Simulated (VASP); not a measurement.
# Lu2Tl: single point with PBE

Crystal: Lu2Tl.

```
Lu Tl
1.0
     5.28244    0.00000    0.00000
    -2.64122    4.57473    0.00000
     0.00000    0.00000    6.58125
Lu Tl
4 2
Direct
  0.33330 0.66670 0.75000
  0.66660 0.33330 0.25000
  0.00000 0.00000 0.00000
  0.00000 0.00000 0.50000
  0.33330 0.66670 0.25000
  0.66660 0.33330 0.75000
```

```json
{
  "Program": "VASP 6.6.1",
  "Task": "single point",
  "Functional": "PBE",
  "Potentials or basis": "VASP PAW PBE potentials, release 64 (Lu, Tl_d)",
  "Cutoff": "520 eV",
  "k mesh": "7 × 7 × 5",
  "Occupations": "fermi-dirac, width 0.1 eV",
  "Spin": "no spin polarisation",
  "Dipole correction": "no",
  "Further INCAR settings": "ALGO = Normal; EDIFF = 1e-07; NBANDS = 72"
}
```

```
Pressure               : 0.7 GPa
Band gap on the k mesh : zero (bands 63 and 64 overlap by 0.55 eV)
```

Levels at points of the mesh, in eV from the Fermi level:
```
           k point  band 59  band 60  band 61  band 62  band 63  band 64  band 65  band 66  band 67  band 68
(0.00, 0.00, 0.00)    -2.08    -1.16    -0.83    -0.83    -0.12    -0.12    -0.03    -0.03     0.96     2.07
```

It took 8.8 min on 1 thread of Intel(R) Xeon(R) Platinum 8488C (Sapphire Rapids), on a shared host, peak memory 0.56 GiB.

Caveat: spin-orbit coupling is left out, which moves the levels of the heavy elements.
